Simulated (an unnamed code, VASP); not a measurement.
## One calculation of SiO2, two programs

```xyz
6
Lattice="4.1549 0.0000 0.0000 0.0000 4.1549 0.0000 0.0000 0.0000 2.6615" Properties=species:S:1:pos:R:3 pbc="T T T"
Si    0.0000    0.0000    0.0000
Si    2.0775    2.0775    1.3307
O     1.2697    1.2697    0.0000
O     0.8078    3.3471    1.3307
O     2.8852    2.8852    0.0000
O     3.3471    0.8078    1.3307
```

Alike in both runs: functional LDA; k mesh 6 × 6 × 8; no spin polarisation.

The unnamed code relaxed the structure, and its values are those at the end. VASP's run is a single point on that final structure, the one shown.

|  | VASP | unnamed code |
| --- | --- | --- |
| version | VASP 6.6.1 | unnamed code |
| potentials or method | VASP PAW LDA potentials, release 64 (Si, O), cutoff 520 eV | plane waves, PAW |
| occupations | gaussian, width 0.01 eV | fixed |
| valence electrons in the cell | 32 | 32 |

The unnamed code gave:

| Quantity | Value |
| --- | --- |
| pressure (GPa) | 0.0 |
| rms of the force components (eV/Å) | 0.000 |

Q: What did VASP give for the same quantities?

A: Pressure (GPa): 1.1; rms of the force components (eV/Å): 0.017.

LDA's correlation is that of Perdew and Zunger in VASP and of Perdew and Wang (1992) in the unnamed code.
